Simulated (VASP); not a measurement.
Input of a VASP 6.6.1 run:

File INCAR:

```
ALGO = Normal
EDIFF = 1E-8
ENCUT = 520
GGA = PS
ISIF = 2
ISMEAR = -1
LASPH = T
LCHARG = F
LEFG = T
LREAL = F
LWAVE = F
NBANDS = 15
NELM = 100
PREC = Accurate
SIGMA = 0.08
```

Contents of KPOINTS:

```
k-points
0
Gamma
  17 17 10
```

POSCAR

```
Fe
1.0
    2.4818982858      0.0000000000      0.0000000000
   -1.2409491429      2.1493869651      0.0000000000
    0.0000000000      0.0000000000      3.9172856485
Fe
2
Direct
    0.3333333333      0.6666666667      0.2500000000
    0.6666666667      0.3333333333      0.7500000000
```

Potentials or basis: VASP PAW PBE potentials, release 64 (Fe).

The run is started by

```sh
$ cat potpaw_PBE.64/Fe/POTCAR > POTCAR
$ mpirun -np 1 vasp_std > vasp.out
```

(1) Predict the band gap on the k mesh.

(2) Predict the pressure.

## Answers

(1) zero (band 8 reaches 7.26 eV, above the bottom of band 9 at 5.51 eV).

(2) -17.6 GPa.

Caveat: without QUAD_EFG the Cq values of the log hold for a quadrupole moment of 1 mb, not for the nuclei; the PAW data sets were made with another functional, which shifts forces and pressure a little; the run has no spin polarisation.

Run time: the VASP run behind this (2 atoms in its input) took 42 s of wall time on one MPI rank of Intel Xeon 6975P-C. The host was shared with other jobs.
